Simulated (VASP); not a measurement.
# CaF2 in VASP: notebook

CaF2 is run at these levels: PBEsol; tasks: single point.

All numbers are computed with VASP 6.6.1; they aren't measurements. Logs are shortened: lines on timing, memory, paths and dates and some standing lists are left out, and cuts for length are marked.

### 1 The cell of the first run

The cell holds layers a few Å apart, 6 atoms: a = 3.862 Å, b = 3.862 Å, c = 8.138 Å, α = 61.67°, β = 61.67°, γ = 60.00°.

### 2 Single point, PBEsol

INCAR

```
PREC     = Accurate       # precision mode
ENCUT    = 520            # plane-wave cutoff, eV
EDIFF    = 1E-6           # SCF threshold, eV
ISMEAR   = 1              # smearing method
SIGMA    = 0.1            # smearing width, eV
LREAL    = False          # projectors in reciprocal space
LASPH    = True           # aspherical terms in the spheres
NELM     = 120            # most SCF steps
ALGO     = Normal         # electronic algorithm
ISIF     = 2              # what is computed and relaxed
LWAVE    = False          # write WAVECAR
LCHARG   = True           # write CHGCAR
GGA      = PS             # functional
LELF     = True           # ELF
LVHAR    = True         
NBANDS   = 33             # bands
GGA_COMPAT= False        
NELMDL   = -8
```

KPOINTS

```
regular mesh
0
Gamma
  4 4 4
```

POSCAR

```
CaF2
1.0
    0.0000000000      2.7310000000      2.7310000000
    2.7310000000      0.0000000000      2.7310000000
    5.7506751346      5.7506751346     -0.2886751346
Ca F
2 4
Direct
    0.0000000000      0.0000000000      0.0000000000
    0.0244846915      0.0244846915      0.4632729628
    0.2561211729      0.2561211729      0.1158182407
    0.7683635186      0.7683635186      0.3474547221
    0.2806058644      0.2806058644      0.5790912035
    0.7928482101      0.7928482101      0.8107276849
```

Potentials or basis: VASP PAW PBE potentials, release 64 (Ca_sv, F).

Started as:

```
$ cat potpaw_PBE.64/Ca_sv/POTCAR potpaw_PBE.64/F/POTCAR > POTCAR
$ mpirun -np 1 vasp_std > vasp.out
```

OUTCAR:

```text
PREC = Accurate
   ENCUT = 520
   EDIFF = 1E-6
   ISMEAR = 1
   LREAL = False
   LASPH = True
   NELM = 120
   ISIF = 2
   GGA = PS
   NELMDL = -8

 ion  position               nearest neighbor table
   1  0.000  0.000  0.000-   3 2.37   3 2.37   4 2.37   3 2.37
   2  0.024  0.024  0.463-   4 2.37   4 2.37   5 2.37   5 2.37   3 2.37   6 2.37   5 2.37   4 2.37

   3  0.256  0.256  0.116-   1 2.37   1 2.37   2 2.37   1 2.37
   4  0.768  0.768  0.347-   2 2.37   2 2.37   1 2.37   2 2.37
   5  0.281  0.281  0.579-   2 2.37   2 2.37   2 2.37
   6  0.793  0.793  0.811-   2 2.37

  LATTYP: Found a trigonal (rhomboedric) cell.
 ALAT       =     7.1629002744
 COS(alpha) =     0.8546330793

  Lattice vectors:

 A1 = (   5.7506751346,   3.0196751346,  -3.0196751346)
 A2 = (   3.0196751346,   3.0196751346,  -5.7506751346)
 A3 = (   3.0196751346,   5.7506751346,  -3.0196751346)

Analysis of symmetry for initial positions (statically):
=====================================================================
 Subroutine PRICEL returns:
 Original cell was already a primitive cell.

 Routine SETGRP: Setting up the symmetry group for a
 trigonal (rhombohedral) supercell.

 Subroutine GETGRP returns: Found  6 space group operations
 (whereof  6 operations were pure point group operations)
 out of a pool of 12 trial point group operations.

The static configuration has the point symmetry C_3v.

Analysis of symmetry for dynamics (positions and initial velocities):
=====================================================================
 Subroutine PRICEL returns:
 Original cell was already a primitive cell.

 Routine SETGRP: Setting up the symmetry group for a
 trigonal (rhombohedral) supercell.

 Subroutine GETGRP returns: Found  6 space group operations
 (whereof  6 operations were pure point group operations)
 out of a pool of 12 trial point group operations.

The dynamic configuration has the point symmetry C_3v.

 Subroutine INISYM returns: Found  6 space group operations
 (whereof  6 operations are pure point group operations),
 and found     1 'primitive' translations

----------------------------------------------------------------------------------------
[... 87 lines left out ...]
   ENCUT  =  520.0 eV  38.22 Ry    6.18 a.u.   7.18  7.18 15.13*2*pi/ulx,y,z
   NELM   =    120;   NELMIN=  2; NELMDL= -8     # of ELM steps
   EDIFF  = 0.1E-05   stopping-criterion for ELM
   LREAL  =      F    real-space projection
   EDIFFG = 0.1E-04   stopping-criterion for IOM
   NSW    =      0    number of steps for IOM
   IBRION =     -1    ionic relax: 0-MD 1-quasi-New 2-CG
   NFREE  =      0    steps in history (QN), initial steepest desc. (CG)
   ISIF   =      2    stress and relaxation
   ISYM   =      2    0-nonsym 1-usesym 2-fastsym
   POTIM  = 0.5000    time-step for ionic-motion
   TEBEG  =    0.0;   TEEND  =   0.0 temperature during run
   PSTRESS=    0.0 pullay stress
   NELECT =      48.0000    total number of electrons
   NUPDOWN=      -1.0000    fix difference up-down
   EMIN   =  10.00;   EMAX   =-10.00  energy-range for DOS
   EFERMI =   0.00;   METHOD = LEGACY
   ISMEAR =     1;   SIGMA  =   0.10  broadening in eV -4-tet -1-fermi 0-gaus
   EFERMI_NEDOS =   21; number of points for ismear=-14 and -15
   IALGO  =     38    algorithm
   IMIX   =      4    mixing-type and parameters
     AMIX     =   0.40;   BMIX     =  1.00
     AMIX_MAG =   1.60;   BMIX_MAG =  1.00
  volume/ion in A,a.u.               =      14.66        98.90
  Fermi-wavevector in a.u.,A,eV,Ry     =   1.337938  2.528335 24.355477  1.790077
  Thomas-Fermi vector in A             =   2.466447
   LORBIT       =      0    0 simple, 1 ext, 2 COOP (PROOUT), +10 PAW based schemes
   GGA     = PS    functional components
   LHFCALC =     F    Hartree Fock is set to
   AEXX    =    0.0000 exact exchange contribution
   IVDW    =     0    specifies the selected vdW correction
   LEPSILON=     F    determine dielectric tensor
   LRPA    =     F    only Hartree local field effects (RPA)
 non-spin polarized calculation
 Methfessel and Paxton  Order N= 1 SIGMA  =   0.10
  energy-cutoff  :      520.00
  volume of cell :       87.93
 maximum number of plane-waves:      2378
 NGX is ok and might be reduce to    30
   NGX = 15   NGY = 15   NGZ = 31

 number of electron      48.0000002 magnetization

 Free energy of the ion-electron system (eV)
  ---------------------------------------------------
  ext. energy  EPLUGINS =         0.00000000
  ---------------------------------------------------
  free energy    TOTEN  =       -35.23477601 eV

  energy without entropy =      -35.23942546  energy(sigma->0) =      -35.23632583

 E-fermi :  -0.9837     XC(G=0):  -9.5029

 val. band max:       -1.0275155271   @ k =   0.5000   0.0000   0.0000
 cond. band min:       4.9209869870   @ k =   0.0000   0.0000   0.0000
 fundamental gap:      5.9485025141
 Fermi energy:        -0.9837406077

 k-point     1 :       0.0000    0.0000    0.0000
  band No.  band energies     occupation
      1     -38.3775      2.00000
      2     -36.9655      2.00000
      3     -22.0307      2.00000
      4     -21.0751      2.00000
      5     -20.6288      2.00000
      6     -19.8591      2.00000
[... 457 lines left out ...]
     32       8.5901      0.00000
     33       8.7325      0.00000

------------------------ aborting loop because EDIFF is reached ----------------------------------------

  FORCE on cell =-STRESS in cart. coord.  units (eV):
  Direction    XX          YY          ZZ          XY          YZ          ZX
  --------------------------------------------------------------------------------------
  -------------------------------------------------------------------------------------
  Total       -2.9427513     -2.9427513     -2.9427513     -0.5635891      0.5635891      0.5635891
  in kB      -53.6174309    -53.6174309    -53.6174309    -10.2686898     10.2686898     10.2686898
  external PRESSURE =     -53.6174309 kB  Pullay stress =       0.0000000 kB

 VOLUME and BASIS-vectors are now :
 -----------------------------------------------------------------------------
  energy-cutoff  :      520.00
  volume of cell :       87.93
      direct lattice vectors                 reciprocal lattice vectors
     0.000000000  2.731000000  2.731000000    -0.178600386  0.187565853  0.178600386
     2.731000000  0.000000000  2.731000000     0.187565853 -0.178600386  0.178600386
     5.750675135  5.750675135 -0.288675135     0.084817459  0.084817459 -0.084817459

 POSITION                                       TOTAL-FORCE (eV/Angst)
 -----------------------------------------------------------------------------------
      0.00000      0.00000      0.00000        -0.649955     -0.649955      0.649955
      2.73100      2.73100      0.00000         0.629870      0.629870     -0.629870
      1.36550      1.36550      1.36550        -0.337696     -0.337696      0.337696
      4.09650      4.09650      4.09650        -0.369298     -0.369298      0.369298
      4.09650      4.09650      1.36550        -0.132777     -0.132777      0.132777
      6.82750      6.82750      4.09650         0.859857      0.859857     -0.859857
 -----------------------------------------------------------------------------------
    total drift:                                0.000188      0.000188     -0.000185

  FREE ENERGIE OF THE ION-ELECTRON SYSTEM (eV)
  ---------------------------------------------------
  free  energy   TOTEN  =       -35.2347760088 eV

  energy  without entropy=      -35.2394254617  energy(sigma->0) =      -35.23632583
```

OSZICAR:

```text
N       E                     dE             d eps       ncg     rms          rms(c)
DAV:   1     0.501123797312E+03    0.50112E+03   -0.25768E+04   858   0.147E+03
DAV:   2    -0.450586443449E+01   -0.50563E+03   -0.49047E+03  1151   0.417E+02
DAV:   3    -0.354089575096E+02   -0.30903E+02   -0.30765E+02  1069   0.109E+02
DAV:   4    -0.376006590168E+02   -0.21917E+01   -0.21891E+01  1586   0.175E+01
DAV:   5    -0.376146369994E+02   -0.13978E-01   -0.13977E-01  1020   0.168E+00
DAV:   6    -0.376148927615E+02   -0.25576E-03   -0.25575E-03  1252   0.188E-01
DAV:   7    -0.376148976916E+02   -0.49301E-05   -0.49304E-05  1068   0.297E-02
DAV:   8    -0.376148979395E+02   -0.24796E-06   -0.24761E-06   908   0.513E-03    0.106E+01
DAV:   9    -0.352466553516E+02    0.23682E+01   -0.10572E+01  1020   0.176E+01    0.459E+00
DAV:  10    -0.352272430443E+02    0.19412E-01   -0.64326E-01  1360   0.505E+00    0.245E+00
DAV:  11    -0.352253860262E+02    0.18570E-02   -0.11029E-01  1172   0.331E+00    0.464E-01
DAV:  12    -0.352321168271E+02   -0.67308E-02   -0.35117E-02  1197   0.131E+00    0.220E-01
DAV:  13    -0.352344061756E+02   -0.22893E-02   -0.47832E-03  1138   0.411E-01    0.118E-01
DAV:  14    -0.352346936063E+02   -0.28743E-03   -0.82369E-04  1079   0.199E-01    0.303E-02
DAV:  15    -0.352347656776E+02   -0.72071E-04   -0.15663E-04  1033   0.809E-02    0.124E-02
DAV:  16    -0.352347743602E+02   -0.86827E-05   -0.33462E-05  1264   0.353E-02    0.650E-03
DAV:  17    -0.352347754846E+02   -0.11244E-05   -0.30632E-06   956   0.115E-02    0.409E-03
DAV:  18    -0.352347760088E+02   -0.52417E-06   -0.13240E-06   693   0.831E-03
   1 F= -.35234776E+02 E0= -.35236326E+02  d E =0.464945E-02
```

It took 2.3 min on 1 thread of Intel Xeon 8259CL, shared host; peak memory 0.23 GiB.

Results:

```yaml
Free_energy: -35.2348 eV
Largest_force: 1.489 eV/Å
Band_gap_on_the_k_mesh: 5.95 eV (least direct gap 6.21 eV)
```

Forces on the atoms (eV/Å):
```
Ca  -0.650 -0.650  0.650
Ca   0.630  0.630 -0.630
F   -0.338 -0.338  0.338
F   -0.369 -0.369  0.369
F   -0.133 -0.133  0.133
F    0.860  0.860 -0.860
```

Caveat: the k points lie up to 0.48 Å⁻¹ apart; the PAW data sets were made with another functional, which shifts forces and pressure a little.

### 3 Single point, PBEsol

This run uses another cell than the first one, of 15.73 Å³/atom.

INCAR

```
ALGO     = Normal         # electronic algorithm
EDIFF    = 1E-6           # SCF threshold, eV
ENCUT    = 520            # plane-wave cutoff, eV
GGA      = PS             # functional
GGA_COMPAT= F            
ISIF     = 2              # what is computed and relaxed
ISMEAR   = 1              # smearing method
LASPH    = T              # aspherical terms in the spheres
LCHARG   = F              # write CHGCAR
LREAL    = F              # projectors in reciprocal space
LWAVE    = F              # write WAVECAR
NBANDS   = 33             # bands
NELM     = 120            # most SCF steps
NELMDL   = -8           
PREC     = Accurate       # precision mode
SIGMA    = 0.1            # smearing width, eV
```

KPOINTS

```
k-points
0
Gamma
  4 4 4
```

POSCAR

```
CaF2
1.0
    0.0000000000      2.7310000000      2.7310000000
    2.7310000000      0.0000000000      2.7310000000
    6.0393502692      6.0393502692     -0.5773502692
Ca F
2 4
Direct
    0.0000000000      0.0000000000      0.0000000000
    0.0456185170      0.0456185170      0.4315722245
    0.2614046293      0.2614046293      0.1078930561
    0.7842138878      0.7842138878      0.3236791684
    0.3070231463      0.3070231463      0.5394652806
    0.8298324048      0.8298324048      0.7552513928
```

Potentials or basis: VASP PAW PBE potentials, release 64 (Ca_sv, F).

Started as:

```
$ cat potpaw_PBE.64/Ca_sv/POTCAR potpaw_PBE.64/F/POTCAR > POTCAR
$ mpirun -np 1 vasp_std > vasp.out
```

OUTCAR:

```text
EDIFF = 1E-6
   ENCUT = 520
   GGA = PS
   ISIF = 2
   ISMEAR = 1
   LASPH = T
   LREAL = F
   NELM = 120
   NELMDL = -8
   PREC = Accurate

 ion  position               nearest neighbor table
   1  0.000  0.000  0.000-   3 2.37   3 2.37   3 2.37   4 2.37
   2  0.046  0.046  0.432-   4 2.37   6 2.37   5 2.37   5 2.37   5 2.37   4 2.37   4 2.37   3 2.37

   3  0.261  0.261  0.108-   1 2.37   1 2.37   1 2.37   2 2.37
   4  0.784  0.784  0.324-   2 2.37   2 2.37   2 2.37   1 2.37
   5  0.307  0.307  0.539-   2 2.37   2 2.37   2 2.37
   6  0.830  0.830  0.755-   2 2.37

  LATTYP: Found a trigonal (rhomboedric) cell.
 ALAT       =     7.6396410048
 COS(alpha) =     0.8722098152

  Lattice vectors:

 A1 = (   6.0393502692,   3.3083502692,  -3.3083502692)
 A2 = (   3.3083502692,   3.3083502692,  -6.0393502692)
 A3 = (   3.3083502692,   6.0393502692,  -3.3083502692)

Analysis of symmetry for initial positions (statically):
=====================================================================
 Subroutine PRICEL returns:
[... 171 lines left out ...]
 cond. band min:       3.4538940052   @ k =   0.0000   0.0000   0.0000
 fundamental gap:      4.1366211602
 Fermi energy:        -0.6093533496

 k-point     1 :       0.0000    0.0000    0.0000
  band No.  band energies     occupation
      1     -39.7949      2.00000
      2     -37.0751      2.00000
      3     -23.1819      2.00000
      4     -21.6422      2.00000
      5     -20.8461      2.00000
      6     -20.8461      2.00000
[... 457 lines left out ...]
     32       8.4154      0.00000
     33       8.5456      0.00000

------------------------ aborting loop because EDIFF is reached ----------------------------------------

  FORCE on cell =-STRESS in cart. coord.  units (eV):
  Direction    XX          YY          ZZ          XY          YZ          ZX
  --------------------------------------------------------------------------------------
  -------------------------------------------------------------------------------------
  Total       -3.7081756     -3.7081756     -3.7081756     -1.4976812      1.4976812      1.4976812
  in kB      -62.9403667    -62.9403667    -62.9403667    -25.4207502     25.4207502     25.4207502
  external PRESSURE =     -62.9403667 kB  Pullay stress =       0.0000000 kB

 VOLUME and BASIS-vectors are now :
 -----------------------------------------------------------------------------
  energy-cutoff  :      520.00
  volume of cell :       94.39
      direct lattice vectors                 reciprocal lattice vectors
     0.000000000  2.731000000  2.731000000    -0.174731139  0.191435100  0.174731139
     2.731000000  0.000000000  2.731000000     0.191435100 -0.174731139  0.174731139
     6.039350269  6.039350269 -0.577350269     0.079013589  0.079013589 -0.079013589

 POSITION                                       TOTAL-FORCE (eV/Angst)
 -----------------------------------------------------------------------------------
      0.00000      0.00000      0.00000        -0.709717     -0.709717      0.709717
      2.73100      2.73100     -0.00000         1.191539      1.191539     -1.191539
      1.36550      1.36550      1.36550        -0.625020     -0.625020      0.625020
      4.09650      4.09650      4.09650        -0.685783     -0.685783      0.685783
      4.09650      4.09650      1.36550        -0.480865     -0.480865      0.480865
      6.82750      6.82750      4.09650         1.309847      1.309847     -1.309847
 -----------------------------------------------------------------------------------
    total drift:                               -0.000255     -0.000255      0.000233

  FREE ENERGIE OF THE ION-ELECTRON SYSTEM (eV)
  ---------------------------------------------------
  free  energy   TOTEN  =       -34.1031215901 eV

  energy  without entropy=      -34.1075953588  energy(sigma->0) =      -34.10461285
```

OSZICAR:

```text
N       E                     dE             d eps       ncg     rms          rms(c)
DAV:   1     0.492478553808E+03    0.49248E+03   -0.25521E+04   858   0.144E+03
DAV:   2    -0.381465987421E+01   -0.49629E+03   -0.47779E+03  1128   0.404E+02
DAV:   3    -0.346883980503E+02   -0.30874E+02   -0.30737E+02  1059   0.109E+02
DAV:   4    -0.370023257916E+02   -0.23139E+01   -0.23113E+01  1572   0.176E+01
DAV:   5    -0.370216428953E+02   -0.19317E-01   -0.19316E-01  1028   0.182E+00
DAV:   6    -0.370223026521E+02   -0.65976E-03   -0.65975E-03  1220   0.221E-01
DAV:   7    -0.370223119825E+02   -0.93303E-05   -0.93304E-05  1068   0.340E-02
DAV:   8    -0.370223123700E+02   -0.38752E-06   -0.38776E-06   884   0.558E-03    0.109E+01
DAV:   9    -0.342689865938E+02    0.27533E+01   -0.11674E+01  1034   0.190E+01    0.478E+00
DAV:  10    -0.341695435357E+02    0.99443E-01   -0.76071E-01  1306   0.591E+00    0.257E+00
DAV:  11    -0.341018944847E+02    0.67649E-01   -0.20009E-01  1137   0.468E+00    0.477E-01
DAV:  12    -0.341012160124E+02    0.67847E-03   -0.60725E-02  1306   0.211E+00    0.302E-01
DAV:  13    -0.341030943621E+02   -0.18783E-02   -0.11805E-02  1107   0.763E-01    0.172E-01
DAV:  14    -0.341030362449E+02    0.58117E-04   -0.20680E-03  1138   0.312E-01    0.499E-02
DAV:  15    -0.341030959799E+02   -0.59735E-04   -0.36398E-04  1079   0.122E-01    0.196E-02
DAV:  16    -0.341031221352E+02   -0.26155E-04   -0.92007E-05  1212   0.669E-02    0.146E-02
DAV:  17    -0.341031206175E+02    0.15177E-05   -0.17133E-05   993   0.349E-02    0.420E-03
DAV:  18    -0.341031215901E+02   -0.97258E-06   -0.44168E-06   972   0.146E-02
   1 F= -.34103122E+02 E0= -.34104613E+02  d E =0.447377E-02
```

stdout:

```text
POSCAR found type information on POSCAR CaF
 POSCAR found :  2 types and       6 ions
 scaLAPACK will be used
 -----------------------------------------------------------------------------
|                                                                             |
|                                                                             |
|     You enforced a specific xc type in the INCAR file but a different       |
|     I HOPE YOU KNOW WHAT YOU ARE DOING!                                     |
|                                                                             |
 -----------------------------------------------------------------------------

 LDA part: xc-table for (Slater+PW92), standard interpolation
 POSCAR, INCAR and KPOINTS ok, starting setup
 FFT: planning ... GRIDC
 FFT: planning ... GRID_SOFT
 FFT: planning ... GRID
 WAVECAR not read
 entering main loop
```

It took 2.2 min on 1 thread of Intel Xeon 8259CL, shared host; peak memory 0.23 GiB.

What came out:

| Property | Result |
| --- | --- |
| Free energy | -34.1031 eV |
| Largest force | 2.269 eV/Å |
| Band gap on the k mesh | 4.14 eV (least direct gap 4.42 eV) |

Forces in eV/Å, atoms in the order of the input:
```
Ca  -0.710 -0.710  0.710
Ca   1.192  1.192 -1.192
F   -0.625 -0.625  0.625
F   -0.686 -0.686  0.686
F   -0.481 -0.481  0.481
F    1.310  1.310 -1.310
```

Caveat: the k points lie up to 0.48 Å⁻¹ apart; the PAW data sets were made with another functional, which shifts forces and pressure a little.
